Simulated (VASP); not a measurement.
Input of a VASP 6.6.1 run:

The input INCAR:

```
PREC = Accurate
ENCUT = 500
EDIFF = 1E-6
ISMEAR = 0
SIGMA = 0.2
LREAL = F
LASPH = T
NELM = 120
ALGO = Normal
ISIF = 2
LWAVE = F
LCHARG = F
GGA = PE
NBANDS = 38
GGA_COMPAT = F
```

Contents of KPOINTS:

```
Automatic mesh
0
Gamma
  4 4 3
```

File POSCAR:

```
Si4Mo3
1.0
    4.8109818689      0.0000000000      0.0000000000
    0.0000000000      4.8109818689      0.0000000000
    0.0000000000      0.0000000000      5.1683172781
Si Mo
4 3
Direct
    0.0000000000      0.5000000000      0.2387248483
    0.5000000000      0.0000000000      0.2387248483
    0.0000000000      0.5000000000      0.7612751517
    0.5000000000      0.0000000000      0.7612751517
    0.0000000000      0.0000000000      0.5000000000
    0.5000000000      0.5000000000      0.7730566860
    0.5000000000      0.5000000000      0.2269433140
```

Potentials or basis: VASP PAW PBE potentials, release 64 (Si, Mo_sv).

Launch:

```console
$ cat potpaw_PBE.64/Si/POTCAR potpaw_PBE.64/Mo_sv/POTCAR > POTCAR
$ mpirun -np 1 vasp_std > vasp.out
```

Predict the band gap on the k mesh.

zero (bands 29 and 30 overlap by 0.16 eV).

Estimate the largest force.

0.003 eV/Å.

What does it give for the pressure?

0.5 GPa.

Forces in eV/Å, atoms in the order of the input:
```
Si   0.000  0.000 -0.001
Si   0.000  0.000 -0.001
Si   0.000  0.000  0.001
Si   0.000  0.000  0.001
Mo   0.000  0.000  0.000
Mo   0.000  0.000 -0.003
Mo   0.000  0.000  0.003
```

Caveat: the k points lie up to 0.41 Å⁻¹ apart.

Timing: the PBE single point behind this (7 atoms in its input) took 47 s on one MPI rank of Intel Xeon 8481C. The host was shared, so the time is rough.
